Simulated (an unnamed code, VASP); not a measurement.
**SiC in VASP and in the unnamed code**

```
Si C
1.0
     0.00000    2.17900    2.17900
     2.17900    0.00000    2.17900
     2.17900    2.17900    0.00000
Si C
1 1
Direct
  0.00000 0.00000 0.00000
  0.25000 0.25000 0.25000
```

Alike in both runs: task single point; functional PBE; k mesh 14 × 14 × 14; occupations gaussian, width 0.05 eV; no spin polarisation.

```csv
,VASP,unnamed code
version,VASP 6.6.1,unnamed code
potentials or method,"VASP PAW PBE potentials, release 64 (Si, C)","scalar-relativistic, plane waves, PAW"
plane-wave cutoff (eV),520,500
valence electrons in the cell,8,8
```

|  | VASP | unnamed code | unnamed code less VASP |
| --- | --- | --- | --- |
| gap on the k mesh at the Fermi level (eV) | 1.36 | 1.36 | +0.003 |
| pressure (GPa) | 3.2 | 3.3 | +0.06 |

Run times:

|  | VASP | unnamed code |
| --- | --- | --- |
| wall time | not given | 16 s |
| run on | 1 core | 2 threads |
| processor | AMD EPYC 9R45 (Zen 5) | Arm Neoverse N1 |
| launch command | `mpirun -np 1 vasp_std > vasp.out` | `dft run input.yaml --threads 2 --pin off --max-ram 4096MiB --backend cpu --events-out ev --progress --plain --runs-dir out` |

Each time is that of a single run on a host shared with other jobs, which can slow it. A time includes anything else that the run computed. The unnamed code was a development build. These times show the scale of the cost.
